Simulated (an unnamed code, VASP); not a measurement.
## One calculation of LiCl, two programs

```xyz
6
Lattice="3.3922 -1.9587 0.0086 3.3922 1.9587 0.0086 -2.2862 0.0000 9.4712" Properties=species:S:1:pos:R:3 pbc="T T T"
Li    3.4806    0.0000    9.0723
Li    3.4971    0.0000    2.7694
Li   -1.0340    0.0000    5.9085
Cl    3.4908    0.0000    5.1577
Cl   -1.0402    0.0000    8.2980
Cl    5.7607    0.0000    1.9998
```

Alike in both runs: functional PBE; k mesh 8 × 8 × 4; no spin polarisation.

The unnamed code relaxed the structure, and its values are those at the end. VASP's run is a single point on that final structure, the one shown.

|  | VASP | unnamed code |
| --- | --- | --- |
| version | VASP 6.6.1 | unnamed code |
| potentials or method | VASP PAW PBE potentials, release 64 (Li_sv, Cl) | scalar-relativistic, plane waves, PAW |
| plane-wave cutoff (eV) | 750 | 420 |
| occupations | gaussian, width 0.01 eV | fixed |
| valence electrons in the cell | 30 | 30 |

VASP gave:

- gap on the k mesh at the Fermi level (eV): 5.94
- least direct gap on the mesh (eV): 5.94
- pressure (GPa): -0.1

Which values does the unnamed code return?

gap on the k mesh at the Fermi level (eV): 5.94; least direct gap on the mesh (eV): 5.94; pressure (GPa): 0.0.

Cost of the runs:

|  | unnamed code | VASP |
| --- | --- | --- |
| wall time | 81 s | not given |
| run on | 1 thread | 1 core |
| processor | Arm Neoverse V1 | AMD EPYC 7R13 |
| launch command | `dft run input.yaml --threads 1 --pin off --max-ram 2560MiB --backend cpu --events-out ev --progress --plain --runs-dir out` | `mpirun -np 1 vasp_std > vasp.out` |

Each run was timed once on a host shared with other jobs, which can slow it. The unnamed code's time covers its whole relaxation, of 4 steps. The unnamed code was a development build. These times show the scale of the cost.
